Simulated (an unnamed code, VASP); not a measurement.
## One calculation of SiC, two programs

```
Si C
1.0
     1.53890   -2.66750    0.00000
     1.53890    2.66750    0.00000
     0.00000    0.00000   15.12190
Si C
6 6
Direct
  0.16730 0.83270 0.85800
  0.83270 0.16730 0.35800
  0.50070 0.49930 0.52410
  0.49930 0.50070 0.02410
  0.83570 0.16430 0.69124
  0.16430 0.83570 0.19124
  0.49600 0.50400 0.65030
  0.50400 0.49600 0.15030
  0.16000 0.84000 0.98170
  0.84000 0.16000 0.48170
  0.82900 0.17100 0.81680
  0.17100 0.82900 0.31680
```

Alike in both runs: task single point; functional r2SCAN; k mesh 8 × 8 × 2; no spin polarisation.

```csv
,VASP,unnamed code
version,VASP 6.6.1,unnamed code
potentials or method,"VASP PAW PBE potentials, release 64 (Si, C)","scalar-relativistic, plane waves, PAW"
plane-wave cutoff (eV),520,500
occupations,"gaussian, width 0.01 eV",fixed
valence electrons in the cell,48,48
```

|  | VASP | unnamed code | unnamed code less VASP |
| --- | --- | --- | --- |
| pressure (GPa) | -0.3 | -0.1 | +0.19 |
| traceless stress, the component that is largest in VASP (GPa) | 2.01 | 2.02 | +0.012 |
| rms of the force components (eV/Å) | 0.365 | 0.366 | +0.0009 |

VASP's potentials were made for PBE, not for r2SCAN. Atom by atom the forces differ by 0.001 eV/Å (rms over components).

Run times:

- unnamed code: 14 s of wall time on 2 threads of an Intel Xeon at 2.3 GHz, started by `dft run input.yaml --threads 2 --pin off --max-ram 8192MiB --backend cpu --events-out ev --progress --plain --runs-dir out`.

Each time is that of a single run on a host shared with other jobs, which can slow it. A time includes anything else that the run computed. The unnamed code was a development build.
